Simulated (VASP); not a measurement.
Ir:

```
Ir
1.0
     0.00000    1.91560    1.91560
     1.91560    0.00000    1.91560
     1.91560    1.91560    0.00000
Ir
1
Direct
  0.00000 0.00000 0.00000
```

Base run:

- Program: VASP 6.6.1
- Functional: LDA
- Potentials or basis: VASP PAW LDA potentials, release 64 (Ir)
- Cutoff: 500 eV
- k mesh: 12 × 12 × 12
- Occupations: methfessel-paxton, width 0.1 eV
- Spin: non-collinear spin, zero start, spin-orbit coupling
- Starting moments: [[0.0, 0.0, 0.0]] μB

Its results: pressure -3.2 GPa.

Problem. The run is repeated on the same cell with these changes: spin from non-collinear spin, zero start, spin-orbit coupling to no spin polarisation; further incar settings from ALGO = Normal; EDIFF = 1e-06; NBANDS = 20 to ALGO = Normal; EDIFF = 1e-06; NBANDS = 10. What comes out?

Solution. Pressure -4.3 GPa.

Caveats: the cell stands under tension.

Wall times: LDA single point, 7.4 s on one MPI rank of Intel Xeon (Emerald Rapids); LDA single point with spin-orbit coupling, 31 s on one MPI rank of Intel Xeon 8481C. Each time covers all that its run computed. The hosts were shared with other jobs.
